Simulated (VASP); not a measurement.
In2SbSe3: single point with PBE

In2SbSe3:

```
In Sb Se
1.0
     7.34415    0.00000    0.00000
    -3.67207    6.36022    0.00000
     0.00000    0.00000    3.65451
In Sb Se
2 1 3
Direct
  0.33333 0.66667 0.00000
  0.66667 0.33333 0.00000
  0.00000 0.00000 0.00000
  0.50000 0.00000 0.50000
  0.00000 0.50000 0.50000
  0.50000 0.50000 0.50000
```

The cell was generated, and may not be a known phase.

```json
{
  "Program": "VASP 6.6.1",
  "Task": "single point",
  "Functional": "PBE",
  "Potentials or basis": "VASP PAW PBE potentials, release 64 (In_d, Sb, Se)",
  "Cutoff": "520 eV",
  "k mesh": "6 × 6 × 8",
  "Occupations": "gaussian, width 0.1 eV",
  "Spin": "no spin polarisation"
}
```

| Item | Value |
| --- | --- |
| Pressure | 0.0 GPa |
| Band gap on the k mesh | zero (an odd number of electrons rules out a gap without spin polarisation) |

Levels at points of the mesh, in eV from the Fermi level:
```
           k point  band 21  band 22  band 23  band 24  band 25  band 26  band 27  band 28  band 29  band 30
(0.00, 0.00, 0.00)    -1.37    -0.50    -0.21    -0.21     0.83     0.83     2.63     2.92     2.92     4.31
(0.50, 0.00, 0.00)    -0.98    -0.83    -0.74    -0.21     0.51     0.65     2.24     2.56     4.18     5.50
(0.00, 0.00, 0.50)    -2.13    -2.09    -0.50    -0.50    -0.22    -0.22     0.04     2.52     3.38     3.38
(0.50, 0.00, 0.50)    -1.28    -1.23    -1.16    -0.67    -0.11     0.05     0.19     0.66     2.73     4.24
```

It took 110 s on 1 thread of Intel(R) Xeon(R) 6975P-C (Granite Rapids) (shared host), peak memory 0.41 GiB.

Caveat: spin-orbit coupling is left out, which moves the levels of the heavy elements; an odd number of electrons without spin polarisation forces a metal; a magnetic or distorted state may lie lower.
